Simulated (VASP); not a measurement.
# In2O3 (R-3c) in VASP: further runs, part 2 of 2

VASP 6.6.1.

## (3) Single point, PBE

Contents of INCAR:

```
ALGO = Normal
EDIFF = 1E-6
ENCUT = 520
GGA = PE
ISIF = 2
ISMEAR = -1
LASPH = T
LCHARG = F
LREAL = F
LWAVE = F
NBANDS = 55
NELM = 100
PREC = Accurate
SIGMA = 0.05
```

Contents of KPOINTS:

```
k-points
0
Gamma
  4 4 4
```

Contents of POSCAR:

```
In2O3
1.0
    2.7435000000      1.5839604635      4.8366666667
   -2.7435000000      1.5839604635      4.8366666667
    0.0000000000     -3.1679209270      4.8366666667
In O
4 6
Direct
    0.8573100000      0.8573100000      0.8573100000
    0.6426900000      0.6426900000      0.6426900000
    0.1426900000      0.1426900000      0.1426900000
    0.3573100000      0.3573100000      0.3573100000
    0.0480000000      0.7500000000      0.4520000000
    0.7500000000      0.4520000000      0.0480000000
    0.4520000000      0.0480000000      0.7500000000
    0.9520000000      0.2500000000      0.5480000000
    0.2500000000      0.5480000000      0.9520000000
    0.5480000000      0.9520000000      0.2500000000
```

Potentials or basis: VASP PAW PBE potentials, release 64 (In_d, O).

Run with:

```sh
$ cat potpaw_PBE.64/In_d/POTCAR potpaw_PBE.64/O/POTCAR > POTCAR
$ mpirun -np 1 vasp_std > vasp.out
```

OUTCAR:

```text
EDIFF = 1E-6
   ENCUT = 520
   GGA = PE
   ISIF = 2
   ISMEAR = -1
   LASPH = T
   LREAL = F
   NELM = 100
   PREC = Accurate

 ion  position               nearest neighbor table
   1  0.857  0.857  0.857-   8 2.12  10 2.12   9 2.12   6 2.26   5 2.26   7 2.26   2 3.11   3 3.24
                             3 3.24   3 3.24   2 3.61   2 3.61   2 3.61   4 3.99   4 3.99   4 3.99
   2  0.643  0.643  0.643-   9 2.12  10 2.12   8 2.12   6 2.26   5 2.26   7 2.26   1 3.11   4 3.24
                             4 3.24   4 3.24   1 3.61   1 3.61   1 3.61   3 3.99   3 3.99   3 3.99
   3  0.143  0.143  0.143-   5 2.12   7 2.12   6 2.12   8 2.26   9 2.26  10 2.26   4 3.11   1 3.24
                             1 3.24   1 3.24   4 3.61   4 3.61   4 3.61   2 3.99   2 3.99   2 3.99
   4  0.357  0.357  0.357-   6 2.12   7 2.12   5 2.12   8 2.26   9 2.26  10 2.26   3 3.11   2 3.24
                             2 3.24   2 3.24   3 3.61   3 3.61   3 3.61   1 3.99   1 3.99   1 3.99
   5  0.048  0.750  0.452-   3 2.12   4 2.12   1 2.26   2 2.26
   6  0.750  0.452  0.048-   4 2.12   3 2.12   1 2.26   2 2.26
   7  0.452  0.048  0.750-   3 2.12   4 2.12   1 2.26   2 2.26
   8  0.952  0.250  0.548-   1 2.12   2 2.12   3 2.26   4 2.26
   9  0.250  0.548  0.952-   2 2.12   1 2.12   3 2.26   4 2.26
[... 952 lines left out ...]

------------------------ aborting loop because EDIFF is reached ----------------------------------------

  FORCE on cell =-STRESS in cart. coord.  units (eV):
  Direction    XX          YY          ZZ          XY          YZ          ZX
  --------------------------------------------------------------------------------------
  -------------------------------------------------------------------------------------
  Total        7.4594364      7.4594364      6.2021883      0.0000000     -0.0000000      0.0000000
  in kB       94.7697828     94.7697828     78.7968439      0.0000000     -0.0000000      0.0000000
  external PRESSURE =      89.4454698 kB  Pullay stress =       0.0000000 kB

 VOLUME and BASIS-vectors are now :
 -----------------------------------------------------------------------------
  energy-cutoff  :      520.00
  volume of cell :      126.11
      direct lattice vectors                 reciprocal lattice vectors
     2.743500000  1.583960463  4.836666667     0.182248952  0.105221482  0.068917988
    -2.743500000  1.583960463  4.836666667    -0.182248952  0.105221482  0.068917988
     0.000000000 -3.167920927  4.836666667     0.000000000 -0.210442963  0.068917988

 POSITION                                       TOTAL-FORCE (eV/Angst)
 -----------------------------------------------------------------------------------
      0.00000      0.00000     12.43957        -0.000000      0.000000      0.004832
      0.00000      0.00000      9.32543        -0.000000      0.000000     -0.004832
      0.00000      0.00000      2.07043        -0.000000      0.000000     -0.004832
      0.00000      0.00000      5.18457        -0.000000      0.000000      0.004832
     -1.92594     -0.16790      6.04583        -0.069464     -0.120316     -0.000000
      0.81756      1.75186      6.04583        -0.069464      0.120316     -0.000000
      1.10837     -1.58396      6.04583         0.138929      0.000000     -0.000000
      1.92594      0.16790      8.46417         0.069464      0.120316     -0.000000
     -0.81756     -1.75186      8.46417         0.069464     -0.120316     -0.000000
     -1.10837      1.58396      8.46417        -0.138929      0.000000      0.000000
 -----------------------------------------------------------------------------------
    total drift:                                0.000000     -0.000000      0.000000

  FREE ENERGIE OF THE ION-ELECTRON SYSTEM (eV)
  ---------------------------------------------------
  free  energy   TOTEN  =       -55.2850963017 eV

  energy  without entropy=      -55.2850958146  energy(sigma->0) =      -55.28509606
```

OSZICAR:

```text
N       E                     dE             d eps       ncg     rms          rms(c)
DAV:   1     0.127206627761E+04    0.12721E+04   -0.41208E+04  1468   0.232E+03
DAV:   2     0.197438271778E+03   -0.10746E+04   -0.10231E+04  1494   0.645E+02
DAV:   3    -0.450650993959E+02   -0.24250E+03   -0.23530E+03  1586   0.272E+02
DAV:   4    -0.649601067789E+02   -0.19895E+02   -0.19713E+02  1940   0.839E+01
DAV:   5    -0.653598280885E+02   -0.39972E+00   -0.39909E+00  1796   0.127E+01    0.232E+01
DAV:   6    -0.551929537755E+02    0.10167E+02   -0.37429E+01  2181   0.621E+01    0.183E+01
DAV:   7    -0.553444964803E+02   -0.15154E+00   -0.35749E+00  1670   0.110E+01    0.443E+00
DAV:   8    -0.552984756190E+02    0.46021E-01   -0.25932E-01  2236   0.336E+00    0.253E+00
DAV:   9    -0.552858478055E+02    0.12628E-01   -0.62539E-02  2172   0.282E+00    0.438E-01
DAV:  10    -0.552844313739E+02    0.14164E-02   -0.15300E-02  2044   0.123E+00    0.941E-02
DAV:  11    -0.552851309832E+02   -0.69961E-03   -0.22471E-03  1972   0.296E-01    0.123E-01
DAV:  12    -0.552850924867E+02    0.38496E-04   -0.47652E-04  2116   0.194E-01    0.281E-02
DAV:  13    -0.552850949027E+02   -0.24160E-05   -0.29301E-05  2173   0.478E-02    0.676E-03
DAV:  14    -0.552850964290E+02   -0.15263E-05   -0.19904E-06  1244   0.916E-03    0.388E-03
DAV:  15    -0.552850963017E+02    0.12734E-06   -0.34362E-07  1044   0.578E-03
   1 F= -.55285096E+02 E0= -.55285096E+02  d E =-.487029E-06
```

Wall time 2.4 min (1 thread of Intel Xeon Platinum 8259CL at 2.50GHz (Skylake/Cascade Lake), shared host); peak memory 0.34 GiB.

Results:

```
Free energy            : -55.2851 eV
Pressure               : 8.9 GPa
Largest force          : 0.139 eV/Å
Band gap on the k mesh : 1.30 eV (least direct gap 1.34 eV)
```

Forces in eV/Å, atoms in the order of the input:
```
In   0.000  0.000  0.005
In   0.000  0.000 -0.005
In   0.000  0.000 -0.005
In   0.000  0.000  0.005
O   -0.069 -0.120  0.000
O   -0.069  0.120  0.000
O    0.139  0.000  0.000
O    0.069  0.120  0.000
O    0.069 -0.120  0.000
O   -0.139  0.000  0.000
```

Caveat: the cell stands under pressure; spin-orbit coupling is left out, which moves the levels of the heavy elements. A k mesh can miss the band edges.

## (4) Single point, LDA

This run uses another cell than the first one, of 12.38 Å³/atom.

Contents of INCAR:

```
ALGO = Normal
EDIFF = 1E-6
ENCUT = 520
GGA = CA
ISIF = 2
ISMEAR = -1
LASPH = T
LCHARG = F
LREAL = F
LWAVE = F
NBANDS = 55
NELM = 80
PREC = Accurate
SIGMA = 0.05
```

Contents of KPOINTS:

```
k-points
0
Gamma
  6 6 6
```

Contents of POSCAR:

```
In2O3
1.0
    2.7308916784      1.5766810456      4.7907164635
   -2.7308916784      1.5766810456      4.7907164635
    0.0000000000     -3.1533620912      4.7907164635
In O
4 6
Direct
    0.8576777662      0.8576777662      0.8576777662
    0.6423222338      0.6423222338      0.6423222338
    0.1423222338      0.1423222338      0.1423222338
    0.3576777662      0.3576777662      0.3576777662
    0.0455328967      0.7500000000      0.4544671033
    0.7500000000      0.4544671033      0.0455328967
    0.4544671033      0.0455328967      0.7500000000
    0.9544671033      0.2500000000      0.5455328967
    0.2500000000      0.5455328967      0.9544671033
    0.5455328967      0.9544671033      0.2500000000
```

Potentials or basis: VASP PAW LDA potentials, release 64 (In_d, O).

Run with:

```sh
$ cat potpaw_LDA.64/In_d/POTCAR potpaw_LDA.64/O/POTCAR > POTCAR
$ mpirun -np 1 vasp_std > vasp.out
```

Wall time 4.9 min (1 thread of Intel Xeon Platinum 8259CL at 2.50GHz (Skylake/Cascade Lake), shared host); peak memory 0.34 GiB.

Results (log left out):

```yaml
Free_energy: -63.6620 eV
Pressure: 0.7 GPa
Largest_force: 0.005 eV/Å
Band_gap_on_the_k_mesh: 1.31 eV (least direct gap 1.34 eV)
```

Forces on the atoms (eV/Å):
```
In   0.000  0.000  0.000
In   0.000  0.000  0.000
In   0.000  0.000  0.000
In   0.000  0.000  0.000
O   -0.002 -0.004  0.000
O   -0.002  0.004  0.000
O    0.005  0.000  0.000
O    0.002  0.004  0.000
O    0.002 -0.004  0.000
O   -0.005  0.000  0.000
```

Stress tensor (GPa, compression positive):
```
0.80 0.00 0.00
0.00 0.80 0.00
0.00 0.00 0.63
```

Levels at points of the mesh, in eV from the valence-band top:
| k point | band 41 | band 42 | band 43 | band 44 | band 45 | band 46 | band 47 | band 48 |
| --- | --- | --- | --- | --- | --- | --- | --- | --- |
| (0.00, 0.00, 0.00) | -0.28 | -0.28 | -0.03 | -0.03 | 1.31 | 5.41 | 6.26 | 7.19 |
| (0.50, 0.00, 0.00) | -0.75 | -0.75 | -0.07 | -0.07 | 4.99 | 4.99 | 5.86 | 5.86 |
| (0.50, 0.50, 0.00) | -0.58 | -0.34 | -0.08 | -0.04 | 5.25 | 5.52 | 6.46 | 6.51 |
| (0.50, 0.50, 0.50) | -0.20 | -0.20 | -0.20 | -0.20 | 4.42 | 4.42 | 7.21 | 7.21 |

Caveat: spin-orbit coupling is left out, which moves the levels of the heavy elements.

## (5) Single point, PBEsol+D3(BJ)

This run uses another cell than the first one, of 12.55 Å³/atom.

Contents of INCAR:

```
SYSTEM = In2O3
PREC     = Accurate       ! precision mode
ENCUT    = 520            ! plane-wave cutoff, eV
EDIFF    = 1E-7           ! SCF threshold, eV
ISMEAR   = -1             ! smearing method
SIGMA    = 0.05           ! smearing width, eV
LREAL    = .FALSE.        ! projectors in reciprocal space
LASPH    = .TRUE.         ! aspherical terms in the spheres
NELM     = 60             ! most SCF steps
ALGO     = Normal         ! electronic algorithm
ISIF     = 2              ! what is computed and relaxed
LWAVE    = .FALSE.        ! write WAVECAR
LCHARG   = .TRUE.         ! write CHGCAR
GGA      = PS             ! functional
IVDW     = 12             ! dispersion correction
LELF     = .TRUE.         ! ELF
LVHAR    = .TRUE.       
NBANDS   = 55             ! bands
```

Contents of KPOINTS:

```
regular mesh
0
G
  6 6 6
  0 0 0
```

Contents of POSCAR:

```
In2O3
1.0
    2.7453622794      1.5850356510      4.8051720608
   -2.7453622794      1.5850356510      4.8051720608
    0.0000000000     -3.1700713021      4.8051720608
In O
4 6
Direct
    0.8578773359      0.8578773359      0.8578773359
    0.6421226641      0.6421226641      0.6421226641
    0.1421226641      0.1421226641      0.1421226641
    0.3578773359      0.3578773359      0.3578773359
    0.0456229018      0.7500000000      0.4543770982
    0.7500000000      0.4543770982      0.0456229018
    0.4543770982      0.0456229018      0.7500000000
    0.9543770982      0.2500000000      0.5456229018
    0.2500000000      0.5456229018      0.9543770982
    0.5456229018      0.9543770982      0.2500000000
```

Potentials or basis: VASP PAW PBE potentials, release 64 (In_d, O).

Run with:

```sh
$ cat potpaw_PBE.64/In_d/POTCAR potpaw_PBE.64/O/POTCAR > POTCAR
$ mpirun -np 1 vasp_std > vasp.out
```

Run time: 6.9 min. Hardware: 1 thread of Intel Xeon Platinum 8259CL at 2.50GHz (Skylake/Cascade Lake), shared host; peak memory 0.39 GiB.

Results (log left out):

```
Free energy                : -61.4435 eV
Pressure                   : 0.5 GPa
Largest force              : 0.008 eV/Å
Band gap on the k mesh     : 1.21 eV (least direct gap 1.25 eV)
Dispersion energy per atom : -0.208 eV
```

Forces on the atoms (eV/Å):
```
In   0.000  0.000 -0.005
In   0.000  0.000  0.005
In   0.000  0.000  0.005
In   0.000  0.000 -0.005
O   -0.004 -0.007  0.000
O   -0.004  0.007  0.000
O    0.008  0.000  0.000
O    0.004  0.007  0.000
O    0.004 -0.007  0.000
O   -0.008  0.000  0.000
```

Stress tensor (GPa, compression positive):
```
0.60 0.00 0.00
0.00 0.60 0.00
0.00 0.00 0.42
```

Levels at points of the mesh, in eV from the valence-band top:
| k point | band 41 | band 42 | band 43 | band 44 | band 45 | band 46 | band 47 | band 48 |
| --- | --- | --- | --- | --- | --- | --- | --- | --- |
| (0.00, 0.00, 0.00) | -0.27 | -0.27 | -0.05 | -0.05 | 1.21 | 5.40 | 6.25 | 7.17 |
| (0.50, 0.00, 0.00) | -0.73 | -0.73 | -0.06 | -0.06 | 4.92 | 4.92 | 5.84 | 5.84 |
| (0.50, 0.50, 0.00) | -0.58 | -0.34 | -0.08 | -0.04 | 5.18 | 5.47 | 6.43 | 6.46 |
| (0.50, 0.50, 0.50) | -0.20 | -0.20 | -0.20 | -0.20 | 4.36 | 4.36 | 7.17 | 7.17 |

Caveat: the PAW data sets were made with another functional, which shifts forces and pressure a little; spin-orbit coupling is left out, which moves the levels of the heavy elements.

## (6) The runs side by side

```tsv
task	level	potentials or basis	cell	k mesh	cutoff (eV)	gap on the mesh (eV)	pressure (GPa)	largest force (eV/Å)
relaxation of cell and atoms	BLYP	VASP PAW PBE potentials, release 64 (In_d, O)	relaxed from a = 5.782 Å, angles 56.7°, 10 atoms, atomic positions A	6 × 6 × 6	600	0.81	0.0	0.01
single point	PBE	VASP PAW PBE potentials, release 64 (In_d, O)	a = 5.782 Å, angles 56.7°, 10 atoms, atomic positions A	4 × 4 × 4	520	1.30	8.9	0.14
single point	LDA	VASP PAW LDA potentials, release 64 (In_d, O)	a = 5.735 Å, angles 56.9°, 10 atoms, atomic positions B	6 × 6 × 6	520	1.31	0.7	-
single point	PBEsol+D3(BJ)	VASP PAW PBE potentials, release 64 (In_d, O)	a = 5.757 Å, angles 57.0°, 10 atoms, atomic positions C	6 × 6 × 6	520	1.21	0.5	0.01
```

Alike in all rows: no spin polarisation; smearing fermi-dirac 0.05 eV.

Caveats: spin-orbit coupling is left out, which moves the levels of the heavy elements; the PAW data sets were made with another functional, which shifts forces and pressure a little (at least some runs); the cell stands under pressure (at least some runs).

Absolute energies hang on the potentials; compare differences alone.

## (7) Against experiment

Step 4. Against the measured gap of In2O3, 3.08 eV (optical; powder; “Fabrication and performance enhancement of an In2O3/BiVO4 heterojunction for N-butanol gas sensing applications”, 2024, pmc:11650617), the calculated 1.31 eV is off by -1.77 eV. So large a miss can be the level of theory's own, or it may mean another phase, state or a wrong row. Spin-orbit coupling on In is left out. The value is that of LDA on a finite k mesh, which can miss the band edges, without temperature or zero-point motion. Semilocal functionals fall short of measured gaps as a rule.

Step 5. Measured gap of In2O3: 3.08 eV (optical; powder; “Fabrication and performance enhancement of an In2O3/BiVO4 heterojunction for N-butanol gas sensing applications”, 2024, pmc:11650617). This calculation gives 1.21 eV (-1.87 eV). So large a miss can be the level of theory's own, or it may mean another phase, state or a wrong row. Spin-orbit coupling on In is left out. The value is that of PBEsol+D3(BJ) on a finite k mesh, which can miss the band edges, without temperature or zero-point motion. Semilocal functionals fall short of measured gaps as a rule.
